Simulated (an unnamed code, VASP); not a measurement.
## BaTiO3: VASP beside the unnamed code

```xyz
5
Lattice="2.7391 1.4383 2.3563 -2.9870 1.8677 2.3563 0.2479 -3.3060 2.3563" Properties=species:S:1:pos:R:3 pbc="T T T"
Ba    0.0000    0.0000    0.0350
Ti    0.0000    0.0000    3.6701
O     0.1213   -1.6179    4.6055
O    -1.4618    0.9140    4.6055
O     1.3404    0.7039    4.6055
```

Change from the starting cell: strain -0.1500 x Voigt [0, 0, 0, 0, 0, 1], atoms carried along.

Alike in both runs: task single point; functional PBE; k mesh 6 × 6 × 6; occupations gaussian, width 0.05 eV; no spin polarisation.

|  | VASP | unnamed code |
| --- | --- | --- |
| version | VASP 6.6.1 | unnamed code |
| potentials or method | VASP PAW PBE potentials, release 64 (Ba_sv, Ti_sv, O) | scalar-relativistic, plane waves, PAW |
| plane-wave cutoff (eV) | 520 | 420 |
| valence electrons in the cell | 40 | 40 |

```csv
,VASP,unnamed code,unnamed code less VASP
gap on the k mesh at the Fermi level (eV),2.12,2.15,+0.033
least direct gap on the mesh (eV),2.51,2.52,+0.012
pressure (GPa),4.5,2.9,-1.69
"traceless stress, the component that is largest in VASP (GPa)",16.12,15.60,-0.522
rms of the force components (eV/Å),0.402,0.379,-0.0231
```

Atom by atom the forces differ by 0.041 eV/Å (rms over components).

Spin-orbit coupling is off throughout.

Time and hardware:

- unnamed code: 14 s of wall time on 1 thread of an Arm Neoverse V2, started by `dft run input.yaml --threads 1 --pin off --max-ram 2560MiB --backend cpu --events-out ev --progress --plain --runs-dir out`.

Each time is that of a single run on a host shared with other jobs, which can slow it. A time includes anything else that the run computed. The unnamed code was a development build.
